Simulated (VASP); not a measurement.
RbLuS2, 4 atoms in the cell. It takes space group R-3m (No. 166, trigonal). The conventional cell has a = 3.657 Å, b = 3.657 Å, c = 21.431 Å, α = 90.00°, β = 90.00°, γ = 120.00°. Within 3.9 Å of Rb (site symmetry -3m) lie 6 S at 2.99 Å and 6 Rb at 3.66 Å. Within 3.4 Å of Lu (site symmetry -3m) lie 6 S at 2.56 Å. Within 3.4 Å of S (site symmetry 3m) lie 3 Lu at 2.56 Å and 3 Rb at 2.99 Å. 

| Item | Value |
| --- | --- |
| Program | VASP 6.6.1 |
| Task | single point |
| Functional | PBEsol |
| Potentials or basis | VASP PAW PBE potentials, release 64 (Rb_sv, Lu, S) |
| Cutoff | 520 eV |
| k mesh | 6 × 6 × 6 |
| Occupations | gaussian, width 0.01 eV |
| Spin | no spin polarisation |
| Dipole correction | no |
| Further INCAR settings | ALGO = Normal; EDIFF = 1e-07; NBANDS = 31 |

Potentials or basis: VASP PAW PBE potentials, release 64 (Rb_sv, Lu, S).

Launch:

```bash
$ cat potpaw_PBE.64/Rb_sv/POTCAR potpaw_PBE.64/Lu/POTCAR potpaw_PBE.64/S/POTCAR > POTCAR
$ mpirun -np 1 vasp_std > vasp.out
```

Hardware: 1 thread of AMD EPYC 9R45 96-Core Processor (Zen 5), on a shared host.

Question: How long does it take, and how much memory?

Answer: It took 2.8 min on 1 thread of AMD EPYC 9R45 96-Core Processor (Zen 5), on a shared host, peak memory 0.44 GiB. Counts: scf iterations 15, k points 32.
